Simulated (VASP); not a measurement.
# Ga32HO48 (a cell with a defect) in VASP: further runs

Runs on Ga32HO48 (a cell with a defect). Level: PBE. Tasks: single point.

All numbers are computed with VASP 6.6.1; they aren't measurements. Logs are shortened: lines on timing, memory, paths and dates and some standing lists are left out, and cuts for length are marked.

**1. The cell of the first run**

The cell holds a defect, 81 atoms: a = 10.798 Å, b = 10.798 Å, c = 10.798 Å, α = 55.86°, β = 55.86°, γ = 55.86°.

**2. Single point, PBE, collinear spin**

Input file INCAR:

```
PREC = Accurate
ENCUT = 520
EDIFF = 1E-7
ISMEAR = -1
SIGMA = 0.01
LREAL = Auto
LASPH = T
NELM = 150
ALGO = Normal
ISIF = 2
LWAVE = F
LCHARG = F
ISPIN = 2
MAGMOM = 0.01 0.01 0.01 0.01 0.01 0.01 0.01 0.01 0.01 0.01 0.01 0.01 0.01 0.01 0.01 0.01 0.01 0.01 0.01 0.01 0.01 0.01 0.01 0.01 0.01 0.01 0.01 0.01 0.01 0.01 0.01 0.01 0.01 0 0.01 0.01 0.01 0.01 0.01 0.01 0.01 0.01 0.01 0.01 0.01 0.01 0.01 0.01 0.01 0.01 0.01 0.01 0.01 0.01 0.01 0.01 0.01 0.01 0.01 0.01 0.01 0.01 0.01 0.01 0.01 0.01 0.01 0.01 0.01 0.01 0.01 0.01 0.01 0.01 0.01 0.01 0.01 0.01 0.01 0.01 0
LORBIT = 11
NUPDOWN = 1.0
GGA = PE
NBANDS = 402
LUSENCCL = F
```

Input file KPOINTS:

```
Automatic mesh
0
Gamma
  1 1 1
```

Input file POSCAR:

```
Ga32HO48
1.0
    5.0579508900      2.9202093400      9.0826160100
   -5.0579508900      2.9202093400      9.0826160100
    0.0000000000     -5.8404185800      9.0826160400
Ga O H
32 48 1
Direct
    0.4285085308      0.4283120677      0.4280220240
    0.3214607745      0.3259761398      0.3238943092
    0.0690971449      0.0713252177      0.0687201470
    0.1666673164      0.1891083793      0.1613845611
    0.4253297931      0.4295581131      0.9292656285
    0.3235829543      0.3260513268      0.8172344745
    0.0630741280      0.0778531835      0.5822905661
    0.1778803819      0.1815635077      0.6779274013
    0.4425095310      0.9127794021      0.4401348724
    0.3290771241      0.8191199111      0.3148786152
    0.0713634787      0.5742643249      0.0709536744
    0.1787363038      0.6777673124      0.1768593185
    0.4278266365      0.9298379796      0.9261467748
    0.3213505394      0.8222504934      0.8226339730
    0.0729790054      0.5733178327      0.5720474779
    0.1778760489      0.6830293743      0.6758078378
    0.9272621992      0.4303783848      0.4268272451
    0.8194710871      0.3254488267      0.3217480023
    0.5677458419      0.0733510241      0.0724280273
    0.6788541397      0.1789752799      0.1760645029
    0.9260360312      0.4322682964      0.9247270847
    0.8196415723      0.3229180338      0.8230434344
    0.5726730385      0.0729265512      0.5711889800
    0.6773512378      0.1780721313      0.6778562284
    0.9294147176      0.9301246084      0.4270941904
    0.8268475375      0.8231311822      0.3205373825
    0.5714876064      0.5728235628      0.0716845563
    0.6792043929      0.6787637080      0.1762535129
    0.9242449627      0.9281148975      0.9316220250
    0.8210048232      0.8242382939      0.8210453145
    0.5740559701      0.5674823619      0.5748626913
    0.6802751632      0.6784984407      0.6780306122
    0.3707052504      0.2252544905      0.0267976074
    0.2106827304      0.0555165945      0.3665182148
    0.0239722511      0.3791124468      0.2198492042
    0.1231312809      0.2801619498      0.4748336765
    0.4578157735      0.1222716832      0.2837863007
    0.2758775472      0.4736561152      0.1262314281
    0.3746455841      0.2248941752      0.5267536074
    0.2233573000      0.0273449698      0.8735646425
    0.0258824817      0.3776222242      0.7223653763
    0.1249167402      0.2801492578      0.9649925371
    0.4724946397      0.1268887361      0.7752251967
    0.2770020636      0.4784302916      0.6217214232
    0.3747927780      0.7244532348      0.0262768124
    0.2235951141      0.5300957444      0.3744437231
    0.0271946180      0.8754615590      0.2227281111
    0.1289663459      0.7867094117      0.4686594246
    0.4757567939      0.6233440640      0.2748046227
    0.2751959409      0.9757262477      0.1241991664
    0.3766119962      0.7283414213      0.5238361225
    0.2225664779      0.5297597448      0.8732493892
    0.0257791929      0.8785241897      0.7221564622
    0.1235052312      0.7784821514      0.9736231356
    0.4728631634      0.6256203463      0.7762654894
    0.2763510871      0.9734673930      0.6241211563
    0.8740041565      0.2245646600      0.0246597939
    0.7208348428      0.0285606755      0.3737008496
    0.5261936311      0.3739294133      0.2229353313
    0.6245474381      0.2782991394      0.4724804115
    0.9698711447      0.1293203980      0.2726686407
    0.7764379709      0.4750358661      0.1229343981
    0.8729770110      0.2255934665      0.5272373227
    0.7212566739      0.0281806111      0.8758199785
    0.5260144738      0.3747262495      0.7239075588
    0.6216132071      0.2763041645      0.9764293977
    0.9717578532      0.1250565464      0.7800394449
    0.7767249014      0.4723666693      0.6261968816
    0.8740867536      0.7258556531      0.0259666221
    0.7220921668      0.5286003111      0.3747682727
    0.5229006345      0.8754349006      0.2266703049
    0.6349780915      0.7703591407      0.4749158231
    0.9735679160      0.6259693487      0.2763775025
    0.7721220403      0.9746439250      0.1282116384
    0.8778003715      0.7255375136      0.5262710608
    0.7225818593      0.5275210541      0.8750332953
    0.5269392059      0.8759915031      0.7216360492
    0.6240888384      0.7790684238      0.9726075670
    0.9735986124      0.6286119658      0.7740118257
    0.7768673536      0.9753486922      0.6233903407
    0.2771674083      0.1165191834      0.3266796188
```

Potentials or basis: VASP PAW PBE potentials, release 64 (Ga_d, O, H).

On the command line:

```
$ cat potpaw_PBE.64/Ga_d/POTCAR potpaw_PBE.64/O/POTCAR potpaw_PBE.64/H/POTCAR > POTCAR
$ mpirun -np 1 vasp_gam > vasp.out
```

OUTCAR:

```text
PREC = Accurate
   ENCUT = 520
   EDIFF = 1E-7
   ISMEAR = -1
   LREAL = Auto
   LASPH = T
   NELM = 150
   ISIF = 2
   ISPIN = 2
   LORBIT = 11
   NUPDOWN = 1.0
   GGA = PE

 ion  position               nearest neighbor table
   1  0.429  0.428  0.428-  60 1.94  44 1.94  49 1.94  39 2.10  46 2.11  59 2.12   2 2.85
   2  0.321  0.326  0.324-  38 1.95  36 1.96  37 1.98  59 2.07  39 2.08  46 2.09   1 2.85
   3  0.069  0.071  0.069-  47 1.93  57 1.93  40 1.93  61 2.13  50 2.15  42 2.15   4 2.80
   4  0.167  0.189  0.161-  35 1.95  33 1.96  42 1.98  34 2.01  61 2.04  50 2.08   3 2.80   6 2.91

   5  0.425  0.430  0.929-  38 1.94  55 1.95  66 1.95  52 2.10  33 2.12  65 2.12   6 2.88
   6  0.324  0.326  0.817-  44 1.94  43 1.95  42 1.96  65 2.07  52 2.11  33 2.11   5 2.88   4 2.91

   7  0.063  0.078  0.582-  53 1.93  63 1.93  34 2.01  67 2.02  36 2.11  56 2.11   8 2.85
   8  0.178  0.182  0.678-  41 1.94  39 1.94  40 1.94  36 2.10  67 2.13  56 2.15   7 2.85
   9  0.443  0.913  0.440-  72 1.86  56 1.93  37 1.95  51 2.03  71 2.15  34 2.41  31 2.89
  10  0.329  0.819  0.315-  49 1.91  48 1.93  50 1.94  71 2.05  51 2.14  34 2.37
  11  0.071  0.574  0.071-  35 1.94  69 1.95  52 1.95  54 2.10  73 2.11  38 2.11  12 2.88
  12  0.179  0.678  0.177-  45 1.95  46 1.95  47 1.96  38 2.09  54 2.10  73 2.10  11 2.88
  13  0.428  0.930  0.926-  43 1.95  78 1.95  50 1.96  40 2.11  77 2.11  45 2.11  14 2.88
  14  0.321  0.822  0.823-  54 1.95  55 1.95  56 1.96  40 2.10  45 2.10  77 2.11  13 2.88
  15  0.073  0.573  0.572-  75 1.94  46 1.95  41 1.95  44 2.09  79 2.09  48 2.20  16 2.89
  16  0.178  0.683  0.676-  53 1.94  52 1.95  51 1.97  48 2.09  44 2.11  79 2.11  15 2.89
[... 12 lines left out ...]
  29  0.924  0.928  0.932-  74 1.95  54 1.95  67 1.96  69 2.08  64 2.10  53 2.13  30 2.89
  30  0.821  0.824  0.821-  79 1.95  78 1.95  80 1.95  64 2.11  69 2.11  53 2.12  29 2.89
  31  0.574  0.567  0.575-  65 1.93  70 1.95  51 1.99  68 2.09  55 2.10  72 2.14   9 2.89  32 2.91

  32  0.680  0.678  0.678-  76 1.94  77 1.95  75 1.96  72 2.06  68 2.12  55 2.13  31 2.91
  33  0.371  0.225  0.027-  19 1.95   4 1.96   6 2.11   5 2.12
  34  0.211  0.056  0.367-  81 1.00   4 2.01   7 2.01  10 2.37   9 2.41
  35  0.024  0.379  0.220-  11 1.94   4 1.95  18 2.10  17 2.12
  36  0.123  0.280  0.475-  17 1.95   2 1.96   8 2.10   7 2.11
  37  0.458  0.122  0.284-   9 1.95   2 1.98  19 2.12  20 2.27
  38  0.276  0.474  0.126-   5 1.94   2 1.95  12 2.09  11 2.11
  39  0.375  0.225  0.527-   8 1.94  23 1.96   2 2.08   1 2.10
  40  0.223  0.027  0.874-   3 1.93   8 1.94  14 2.10  13 2.11
[... 38 lines left out ...]
  79  0.974  0.629  0.774-  30 1.95  21 1.95  15 2.09  16 2.11
  80  0.777  0.975  0.623-  25 1.95  30 1.95  24 2.09  23 2.10
  81  0.277  0.117  0.327-  34 1.00

  LATTYP: Found a trigonal (rhomboedric) cell.
 ALAT       =    10.7983518826
 COS(alpha) =     0.5612023825

  Lattice vectors:

 A1 = (   5.0579508900,   2.9202093400,   9.0826160100)
 A2 = (  -5.0579508900,   2.9202093400,   9.0826160100)
 A3 = (   0.0000000000,  -5.8404185800,   9.0826160400)

Analysis of symmetry for initial positions (statically):
=====================================================================
 Subroutine PRICEL returns:
 Original cell was already a primitive cell.

 Routine SETGRP: Setting up the symmetry group for a
 trigonal (rhombohedral) supercell.

 Subroutine GETGRP returns: Found  1 space group operations
 (whereof  1 operations were pure point group operations)
 out of a pool of 12 trial point group operations.

The static configuration has the point symmetry C_1 .

Analysis of symmetry for dynamics (positions and initial velocities):
=====================================================================
 Subroutine PRICEL returns:
 Original cell was already a primitive cell.

 Routine SETGRP: Setting up the symmetry group for a
 trigonal (rhombohedral) supercell.
[... 268 lines left out ...]
   ISMEAR =    -1;   SIGMA  =   0.01  broadening in eV -4-tet -1-fermi 0-gaus
[... 26 lines left out ...]
  ---------------------------------------------------
  free energy    TOTEN  =      -476.91430036 eV

  energy without entropy =     -476.91430036  energy(sigma->0) =     -476.91430036

 E-fermi :   4.3386     XC(G=0): -11.9775

 val. band max:        6.4785046109   @ k =   0.0000   0.0000   0.0000
 cond. band min:       6.5124183454   @ k =   0.0000   0.0000   0.0000
 fundamental gap:      0.0339137345
 Fermi energy:         6.8069922890

 spin component 1

 k-point     1 :       0.0000    0.0000    0.0000
  band No.  band energies     occupation
      1     -15.2397      1.00000
      2     -14.4716      1.00000
      3     -13.8176      1.00000
      4     -13.7571      1.00000
      5     -13.7272      1.00000
      6     -13.7065      1.00000
[... 356 lines left out ...]
    363      10.2243      0.00000
    364      10.2480      0.00000
 Fermi energy:         4.3385905918

 spin component 2

 k-point     1 :       0.0000    0.0000    0.0000
  band No.  band energies     occupation
      1     -15.2275      1.00000
      2     -14.4585      1.00000
      3     -13.8049      1.00000
      4     -13.7447      1.00000
      5     -13.7145      1.00000
      6     -13.6941      1.00000
[... 356 lines left out ...]
    363      10.2509      0.00000
    364      10.2742      0.00000
 [bands above 364 left out]

------------------------ aborting loop because EDIFF is reached ----------------------------------------

  FORCE on cell =-STRESS in cart. coord.  units (eV):
  Direction    XX          YY          ZZ          XY          YZ          ZX
  --------------------------------------------------------------------------------------
  -------------------------------------------------------------------------------------
  Total       19.9283766     16.1268918     13.6120112     -0.5852161     -1.6263593      1.1065676
  in kB       39.6672151     32.1004013     27.0945590     -1.1648663     -3.2372503      2.2026106
  external PRESSURE =      32.9540585 kB  Pullay stress =       0.0000000 kB

 VOLUME and BASIS-vectors are now :
 -----------------------------------------------------------------------------
  energy-cutoff  :      520.00
  volume of cell :      804.92
      direct lattice vectors                 reciprocal lattice vectors
     5.057950890  2.920209340  9.082616010     0.098854262  0.057073535  0.036700146
    -5.057950890  2.920209340  9.082616010    -0.098854262  0.057073535  0.036700146
     0.000000000 -5.840418580  9.082616040     0.000000000 -0.114147069  0.036700146

 POSITION                                       TOTAL-FORCE (eV/Angst)
 -----------------------------------------------------------------------------------
      0.00099      0.00227     11.66973        -0.003435      0.004832      0.012641
     -0.02284     -0.00103      8.82223        -0.012483      0.012658      0.000513
     -0.01127      0.00871      1.89956        -0.000363      0.000835     -0.006485
     -0.11351      0.09639      4.69717        -0.000494      0.003690      0.009384
     -0.02139     -2.93085     16.20478         0.000310      0.001279      0.015331
     -0.01248     -2.87592     13.32301        -0.004859      0.004103     -0.024887
[... 73 lines left out ...]
     -1.00391      1.47598     21.57672         0.002731     -0.003684      0.002059
      0.81255     -0.75830      6.54281         0.008774      0.052865      0.070563
 -----------------------------------------------------------------------------------
    total drift:                                0.006825      0.007421      0.009953

  FREE ENERGIE OF THE ION-ELECTRON SYSTEM (eV)
  ---------------------------------------------------
  free  energy   TOTEN  =      -476.9143003577 eV

  energy  without entropy=     -476.9143003577  energy(sigma->0) =     -476.91430036

 total charge

# of ion       s       p       d       tot
------------------------------------------
    1        0.675   0.703  10.227  11.606
    2        0.673   0.698  10.227  11.597
    3        0.680   0.700  10.221  11.601
    4        0.677   0.724  10.250  11.651
    5        0.674   0.693  10.220  11.587
    6        0.674   0.697  10.224  11.595
[... 73 lines left out ...]
   80        1.561   3.493   0.000   5.054
   81        0.584   0.126   0.000   0.711
--------------------------------------------------
tot         97.140 190.164 327.134 614.438

 magnetization (x)

# of ion       s       p       d       tot
------------------------------------------
    1        0.016   0.001   0.000   0.016
    2        0.016   0.001   0.000   0.017
    3        0.017   0.001   0.000   0.018
    4        0.015   0.001   0.000   0.015
    5        0.016   0.001   0.000   0.017
    6        0.016   0.001   0.000   0.017
[... 73 lines left out ...]
   80        0.006  -0.001   0.000   0.005
   81        0.000   0.000   0.000   0.000
--------------------------------------------------
tot          0.812  -0.012   0.001   0.801
```

It took 7.8 min on 1 × NVIDIA H100 80GB with 1 thread of Intel Xeon Platinum 8481C at 2.70GHz (Sapphire Rapids), shared host; peak memory 1.9 GiB.

Results:

* Free energy: -476.9143 eV
* Pressure: 3.3 GPa
* Largest force: 0.089 eV/Å
* Net moment: 1.00 μB per cell
* Valence electrons inside the program's atomic spheres: Ga 11.61, 11.60, 11.65, 11.59, 11.58 (each value once); O 5.05, 5.14, 5.04, 5.06, 5.07, 5.08 (each value once); H 0.71

Forces on the atoms (eV/Å):
```
Ga  -0.003  0.005  0.013
Ga  -0.012  0.013  0.001
Ga   0.000  0.001 -0.006
Ga   0.000  0.004  0.009
Ga   0.000  0.001  0.015
Ga  -0.005  0.004 -0.025
Ga   0.010 -0.010 -0.003
Ga  -0.002 -0.012  0.014
Ga  -0.003 -0.010  0.000
Ga  -0.010 -0.005 -0.003
Ga  -0.004  0.004 -0.005
Ga  -0.002  0.004  0.020
Ga  -0.001  0.001  0.005
Ga   0.004 -0.008 -0.003
Ga  -0.003  0.004 -0.004
Ga   0.002  0.001  0.006
Ga  -0.007  0.002  0.012
Ga  -0.002  0.000 -0.023
Ga   0.005  0.008 -0.005
Ga  -0.007  0.000  0.009
Ga   0.002 -0.004  0.007
Ga   0.000  0.000 -0.009
Ga   0.001  0.000 -0.011
Ga  -0.004 -0.001  0.009
Ga   0.000  0.007  0.012
Ga   0.003 -0.005 -0.012
Ga   0.001  0.002 -0.012
Ga   0.010  0.000  0.004
Ga   0.000  0.006  0.015
Ga   0.000  0.001 -0.011
Ga  -0.007  0.000 -0.011
Ga   0.004 -0.004  0.014
O    0.003 -0.009  0.001
O    0.020 -0.052 -0.058
O    0.008  0.001  0.003
O   -0.001  0.005 -0.009
O    0.001  0.007 -0.008
O    0.002 -0.001 -0.006
O    0.007 -0.001 -0.005
O    0.005  0.003  0.000
O    0.002  0.000 -0.002
O    0.005  0.008 -0.003
O    0.002 -0.003 -0.001
O   -0.002 -0.002  0.004
O    0.004  0.000 -0.002
O   -0.003  0.002  0.004
O    0.002 -0.005  0.001
O   -0.005 -0.005 -0.006
O    0.003 -0.001  0.004
O   -0.001 -0.006  0.001
O   -0.001 -0.004 -0.010
O    0.000  0.000  0.001
O    0.000 -0.001 -0.005
O   -0.002  0.001 -0.005
O    0.005  0.005 -0.001
O   -0.011  0.010 -0.006
O   -0.005  0.004  0.005
O    0.000 -0.006  0.003
O    0.002  0.001 -0.002
O    0.000 -0.003 -0.001
O   -0.002 -0.008 -0.007
O    0.001 -0.002  0.000
O    0.002  0.007 -0.005
O    0.000  0.002 -0.001
O   -0.001 -0.003  0.003
O    0.000 -0.004 -0.001
O   -0.002 -0.010  0.011
O    0.001  0.002  0.000
O    0.002  0.001 -0.007
O   -0.003  0.001  0.004
O   -0.009  0.005  0.017
O    0.001  0.008 -0.007
O    0.003  0.000 -0.002
O   -0.002 -0.002 -0.002
O   -0.004 -0.002  0.000
O   -0.001 -0.002 -0.004
O   -0.003  0.000 -0.001
O   -0.003 -0.001  0.003
O    0.000  0.000  0.004
O    0.003 -0.004  0.002
H    0.009  0.053  0.071
```

Caveat: the k points lie up to 0.75 Å⁻¹ apart; the total moment is fixed, so each spin has its own Fermi level and the state may be an excited one.

(Continued in part 2 of 2.)
